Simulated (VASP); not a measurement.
# Na (Im-3m) in VASP: single point with PBEsol

Aim: the single point of Na with PBEsol.

Everything below comes from runs of VASP 6.6.1. Logs are shortened: lines on timing, memory, paths and dates and some standing lists are left out, and cuts for length are marked.

### Step 1. The cell of the first run

It takes space group Im-3m (No. 229, cubic). Conventional cell: a = 4.169 Å, b = 4.169 Å, c = 4.169 Å, α = 90.00°, β = 90.00°, γ = 90.00°. Na (site symmetry m-3m) has 14 Na at 3.61 to 4.17 Å within 4.7 Å.

### Step 2. Single point, PBEsol

Contents of INCAR:

```
SYSTEM = Na
  PREC = Accurate
  ENCUT = 500
  EDIFF = 1E-6
  ISMEAR = -1
  SIGMA = 0.02
  LREAL = .False.
  LASPH = .True.
  NELM = 120
  ALGO = Normal
  ISIF = 2
  LWAVE = .False.
  LCHARG = .False.
  GGA = PS
  NBANDS = 10
  GGA_COMPAT = .False.
```

Contents of KPOINTS:

```
regular mesh
0
Gamma
  7 7 7
  0 0 0
```

Contents of POSCAR:

```
Na
1.0
   -2.0846437844      2.0846437844      2.0846437844
    2.0846437844     -2.0846437844      2.0846437844
    2.0846437844      2.0846437844     -2.0846437844
Na
1
Direct
    0.0000000000      0.0000000000      0.0000000000
```

Potentials or basis: VASP PAW PBE potentials, release 64 (Na_pv).

On the command line:

```sh
$ cat potpaw_PBE.64/Na_pv/POTCAR > POTCAR
$ mpirun -np 1 vasp_std > vasp.out
```

OUTCAR:

```text
SYSTEM = Na
   PREC = Accurate
   ENCUT = 500
   EDIFF = 1E-6
   ISMEAR = -1
   LREAL = .False.
   LASPH = .True.
   NELM = 120
   ISIF = 2
   GGA = PS

 ion  position               nearest neighbor table
   1  0.000  0.000  0.000-

  LATTYP: Found a body centered cubic cell.
 ALAT       =     4.1692875688

  Lattice vectors:

 A1 = (  -2.0846437844,   2.0846437844,   2.0846437844)
 A2 = (   2.0846437844,  -2.0846437844,   2.0846437844)
 A3 = (   2.0846437844,   2.0846437844,  -2.0846437844)

Analysis of symmetry for initial positions (statically):
=====================================================================
 Subroutine PRICEL returns:
 Original cell was already a primitive cell.

 Routine SETGRP: Setting up the symmetry group for a
 body centered cubic supercell.

 Subroutine GETGRP returns: Found 48 space group operations
 (whereof 48 operations were pure point group operations)
 out of a pool of 48 trial point group operations.

The static configuration has the point symmetry O_h .

Analysis of symmetry for dynamics (positions and initial velocities):
=====================================================================
 Subroutine PRICEL returns:
 Original cell was already a primitive cell.

 Routine SETGRP: Setting up the symmetry group for a
 body centered cubic supercell.

 Subroutine GETGRP returns: Found 48 space group operations
 (whereof 48 operations were pure point group operations)
 out of a pool of 48 trial point group operations.

The dynamic configuration has the point symmetry O_h .

 Subroutine INISYM returns: Found 48 space group operations
 (whereof 48 operations are pure point group operations),
 and found     1 'primitive' translations

----------------------------------------------------------------------------------------

                                     Primitive cell

  volume of cell :      36.2373

  direct lattice vectors                    reciprocal lattice vectors
    -2.084643784  2.084643784  2.084643784     0.000000000  0.239849131  0.239849131
     2.084643784 -2.084643784  2.084643784     0.239849131  0.000000000  0.239849131
     2.084643784  2.084643784 -2.084643784     0.239849131  0.239849131  0.000000000

  length of vectors
     3.610708950  3.610708950  3.610708950     0.339197894  0.339197894  0.339197894

  position of ions in fractional coordinates (direct lattice)
     0.000000000  0.000000000  0.000000000

  ion indices of the primitive-cell ions
   primitive index   ion index
                 1           1

----------------------------------------------------------------------------------------

 KPOINTS: regular mesh

Automatic generation of k-mesh.
 Grid dimensions read from file:
 generate k-points for:    7    7    7

 Generating k-lattice:

  Cartesian coordinates                     Fractional coordinates (reciprocal lattice)
     0.000000000  0.034264162  0.034264162     0.142857143  0.000000000  0.000000000
     0.034264162  0.000000000  0.034264162     0.000000000  0.142857143  0.000000000
     0.034264162  0.034264162  0.000000000     0.000000000  0.000000000  0.142857143

  Length of vectors
     0.048456842  0.048456842  0.048456842

  Shift w.r.t. Gamma in fractional coordinates (k-lattice)
     0.000000000  0.000000000  0.000000000

 Subroutine IBZKPT returns following result:
 ===========================================

 Found     20 irreducible k-points:

 Following reciprocal coordinates:
            Coordinates               Weight
  0.000000  0.000000  0.000000      1.000000
  0.142857  0.000000  0.000000     12.000000
  0.285714  0.000000  0.000000     12.000000
  0.428571  0.000000  0.000000     12.000000
  0.142857  0.142857  0.000000     24.000000
  0.285714  0.142857  0.000000     48.000000
[... 12 lines left out ...]
 -0.428571 -0.428571  0.285714      8.000000
 -0.428571  0.428571  0.428571      6.000000
   k-points           NKPTS =     20   k-points in BZ     NKDIM =     20   number of bands    NBANDS=     10
   number of dos      NEDOS =    301   number of ions     NIONS =      1
   total plane-waves  NPLWV =  21952
   dimension x,y,z NGX =    28 NGY =   28 NGZ =   28
   dimension x,y,z NGXF=    56 NGYF=   56 NGZF=   56
   ions per type =               1
   NGX,Y,Z   is equivalent  to a cutoff of  12.89, 12.89, 12.89 a.u.
   NGXF,Y,Z  is equivalent  to a cutoff of  25.78, 25.78, 25.78 a.u.
 SYSTEM =  Na
   PREC   = accura    normal or accurate (medium, high low for compatibility)
   ISTART =      0    job   : 0-new  1-cont  2-samecut
   ICHARG =      2    charge: 1-file 2-atom 10-const
   ISPIN  =      1    spin polarized calculation?
   LNONCOLLINEAR =      F non collinear calculations
   LSORBIT =      F    spin-orbit coupling
   LASPH  =      T    aspherical Exc in radial PAW
   ENCUT  =  500.0 eV  36.75 Ry    6.06 a.u.   6.58  6.58  6.58*2*pi/ulx,y,z
   NELM   =    120;   NELMIN=  2; NELMDL= -5     # of ELM steps
   EDIFF  = 0.1E-05   stopping-criterion for ELM
   LREAL  =      F    real-space projection
   EDIFFG = 0.1E-04   stopping-criterion for IOM
   NSW    =      0    number of steps for IOM
   IBRION =     -1    ionic relax: 0-MD 1-quasi-New 2-CG
   NFREE  =      0    steps in history (QN), initial steepest desc. (CG)
   ISIF   =      2    stress and relaxation
   ISYM   =      2    0-nonsym 1-usesym 2-fastsym
   POTIM  = 0.5000    time-step for ionic-motion
   TEBEG  =    0.0;   TEEND  =   0.0 temperature during run
   PSTRESS=    0.0 pullay stress
   NELECT =       7.0000    total number of electrons
   NUPDOWN=      -1.0000    fix difference up-down
   EMIN   =  10.00;   EMAX   =-10.00  energy-range for DOS
   EFERMI =   0.00;   METHOD = LEGACY
   ISMEAR =    -1;   SIGMA  =   0.02  broadening in eV -4-tet -1-fermi 0-gaus
   EFERMI_NEDOS =   21; number of points for ismear=-14 and -15
   IALGO  =     38    algorithm
   IMIX   =      4    mixing-type and parameters
     AMIX     =   0.40;   BMIX     =  1.00
     AMIX_MAG =   1.60;   BMIX_MAG =  1.00
  volume/ion in A,a.u.               =      36.24       244.54
  Fermi-wavevector in a.u.,A,eV,Ry     =   0.946358  1.788358 12.185300  0.895594
  Thomas-Fermi vector in A             =   2.074349
   LORBIT       =      0    0 simple, 1 ext, 2 COOP (PROOUT), +10 PAW based schemes
   GGA     = PS    functional components
   LHFCALC =     F    Hartree Fock is set to
   AEXX    =    0.0000 exact exchange contribution
   IVDW    =     0    specifies the selected vdW correction
   LEPSILON=     F    determine dielectric tensor
   LRPA    =     F    only Hartree local field effects (RPA)
 non-spin polarized calculation
  energy-cutoff  :      500.00
  volume of cell :       36.24
 maximum number of plane-waves:       939
   NGX = 13   NGY = 13   NGZ = 13

 number of electron       6.9999995 magnetization

 Free energy of the ion-electron system (eV)
  ---------------------------------------------------
  ext. energy  EPLUGINS =         0.00000000
  ---------------------------------------------------
  free energy    TOTEN  =        -1.40047892 eV

  energy without entropy =       -1.39868645  energy(sigma->0) =       -1.39958269

 E-fermi :   0.2653     XC(G=0):  -6.5615

 val. band max:        0.2323212240   @ k =  -0.2857   0.4286   0.1429
 cond. band min:       0.5694971602   @ k =  -0.4286   0.4286   0.1429
 fundamental gap:      0.3371759362
 Fermi energy:         0.2653205316

 k-point     1 :       0.0000    0.0000    0.0000
  band No.  band energies     occupation
      1     -24.3968      2.00000
      2     -24.3968      2.00000
      3     -24.3968      2.00000
      4      -2.9555      2.00000
      5      12.2510      0.00000
      6      12.2510      0.00000
      7      12.2510      0.00000
      8      13.2694      0.00000
      9      13.2694      0.00000
     10      13.8212      0.00000

 k-point     2 :       0.1429    0.0000    0.0000
  band No.  band energies     occupation
      1     -24.4042      2.00000
      2     -24.3993      2.00000
      3     -24.3968      2.00000
      4      -2.5910      2.00000
      5       9.1531      0.00000
      6      10.7971      0.00000
      7      11.3014      0.00000
      8      11.6982      0.00000
      9      12.4611      0.00000
     10      14.3182      0.00000

 k-point     3 :       0.2857    0.0000    0.0000
  band No.  band energies     occupation
      1     -24.4208      2.00000
      2     -24.4048      2.00000
      3     -24.3967      2.00000
      4      -1.5133      2.00000
      5       5.6336      0.00000
      6       9.4430      0.00000
      7      10.2779      0.00000
      8      10.4583      0.00000
      9      11.6108      0.00000
     10      15.2021      0.00000

 k-point     4 :       0.4286    0.0000    0.0000
  band No.  band energies     occupation
      1     -24.4340      2.00000
      2     -24.4093      2.00000
      3     -24.3967      2.00000
      4       0.2284      1.72779
      5       2.6699      0.00000
      6       8.7523      0.00000
      7       9.7489      0.00000
      8       9.8392      0.00000
      9      11.0066      0.00000
     10      16.4032      0.00000

 k-point     5 :       0.1429    0.1429    0.0000
  band No.  band energies     occupation
      1     -24.4156      2.00000
      2     -24.4022      2.00000
      3     -24.3985      2.00000
      4      -1.8700      2.00000
      5       7.2566      0.00000
      6       7.9359      0.00000
      7      10.1615      0.00000
      8      11.9106      0.00000
      9      12.8485      0.00000
     10      14.7852      0.00000

 k-point     6 :       0.2857    0.1429    0.0000
  band No.  band energies     occupation
      1     -24.4281      2.00000
      2     -24.4088      2.00000
      3     -24.3991      2.00000
      4      -0.4586      2.00000
      5       4.2955      0.00000
      6       6.7002      0.00000
      7       9.2457      0.00000
      8      11.3635      0.00000
      9      13.4380      0.00000
     10      14.3598      0.00000
[... 131 lines left out ...]
 k-point    17 :      -0.2857    0.2857    0.2857
  band No.  band energies     occupation
      1     -24.4198      2.00000
      2     -24.4136      2.00000
      3     -24.4136      2.00000
      4      -0.1109      2.00000
      5       6.5062      0.00000
      6       6.7127      0.00000
      7       6.7128      0.00000
      8       8.6382      0.00000
      9      14.0862      0.00000
     10      15.0378      0.00000

 k-point    18 :      -0.4286    0.4286    0.2857
  band No.  band energies     occupation
      1     -24.4278      2.00000
      2     -24.4185      2.00000
      3     -24.4143      2.00000
      4       1.5797      0.00000
      5       3.9535      0.00000
      6       6.0976      0.00000
      7       6.7151      0.00000
      8       8.9626      0.00000
      9      11.6047      0.00000
     10      14.9985      0.00000

 k-point    19 :      -0.4286   -0.4286    0.2857
  band No.  band energies     occupation
      1     -24.4255      2.00000
      2     -24.4255      2.00000
      3     -24.4156      2.00000
      4       3.3126      0.00000
      5       3.3126      0.00000
      6       4.3814      0.00000
      7       7.9545      0.00000
      8       7.9545      0.00000
      9      10.1187      0.00000
     10      15.2800      0.00000

 k-point    20 :      -0.4286    0.4286    0.4286
  band No.  band energies     occupation
      1     -24.4248      2.00000
      2     -24.4236      2.00000
      3     -24.4236      2.00000
      4       3.2064      0.00000
      5       5.0984      0.00000
      6       5.4885      0.00000
      7       5.4885      0.00000
      8       6.6711      0.00000
      9       9.1718      0.00000
     10      18.4653      0.00000

------------------------ aborting loop because EDIFF is reached ----------------------------------------

  FORCE on cell =-STRESS in cart. coord.  units (eV):
  Direction    XX          YY          ZZ          XY          YZ          ZX
  --------------------------------------------------------------------------------------
  -------------------------------------------------------------------------------------
  Total       -0.0069027     -0.0069027     -0.0069027      0.0000000      0.0000000     -0.0000000
  in kB       -0.3051940     -0.3051940     -0.3051940      0.0000000      0.0000000     -0.0000000
  external PRESSURE =      -0.3051940 kB  Pullay stress =       0.0000000 kB

 VOLUME and BASIS-vectors are now :
 -----------------------------------------------------------------------------
  energy-cutoff  :      500.00
  volume of cell :       36.24
      direct lattice vectors                 reciprocal lattice vectors
    -2.084643784  2.084643784  2.084643784     0.000000000  0.239849131  0.239849131
     2.084643784 -2.084643784  2.084643784     0.239849131  0.000000000  0.239849131
     2.084643784  2.084643784 -2.084643784     0.239849131  0.239849131  0.000000000

 POSITION                                       TOTAL-FORCE (eV/Angst)
 -----------------------------------------------------------------------------------
      0.00000      0.00000      0.00000        -0.000000     -0.000000      0.000000
 -----------------------------------------------------------------------------------
    total drift:                               -0.000000     -0.000000     -0.000000

  FREE ENERGIE OF THE ION-ELECTRON SYSTEM (eV)
  ---------------------------------------------------
  free  energy   TOTEN  =        -1.4004789180 eV

  energy  without entropy=       -1.3986864548  energy(sigma->0) =       -1.39958269
```

Run time: 4.5 s. Hardware: 1 thread of Intel Xeon 8481C, shared host; peak memory 0.14 GiB.

What came out:

- Free energy: -1.4005 eV
- Pressure: 0.0 GPa
- Band gap on the k mesh: zero (an odd number of electrons rules out a gap without spin polarisation)

Caveat: the PAW data sets were made with another functional, which shifts forces and pressure a little.

The gap in the log of VASP goes by the Fermi energy; the results here count the filled bands.